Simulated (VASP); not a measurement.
SiSeS, a slab with vacuum:

```
Si S Se
1.0
     3.39239    0.00000    0.00000
    -1.69620    2.93790    0.00000
     0.00000    0.00000   29.17166
Si S Se
1 1 1
Cartesian
  0.0000 0.0000 9.0491
  0.0000 1.9586 10.3404
  1.6962 0.9793 7.6105
```

Base run:

- Program: VASP 6.6.1
- Functional: PBE
- Potentials or basis: VASP PAW PBE potentials, release 64 (Si, S, Se)
- Cutoff: 520 eV
- k mesh: 12 × 12 × 1
- Occupations: gaussian, width 0.01 eV
- Spin: no spin polarisation

Its results: band gap on the k mesh 0.73 eV (least direct gap 1.45 eV); largest force 0.312 eV/Å.

The run is repeated on the same cell with these changes: functional from PBE to r2SCAN. What comes out?

Band gap on the k mesh 1.06 eV (least direct gap 1.81 eV); largest force 0.025 eV/Å.

Caveats: the PAW data sets were made with another functional, which shifts forces and pressure a little (at least some runs).

A k mesh can miss the band edges.

Wall time of the runs with 3 atoms in the input: PBE single point, 4.5 min; r2SCAN single point, 12 min. They ran on one MPI rank of AMD EPYC 7R13. The times give a sense of scale, and aren't a controlled comparison. The hosts were shared with other jobs, which can slow a run.
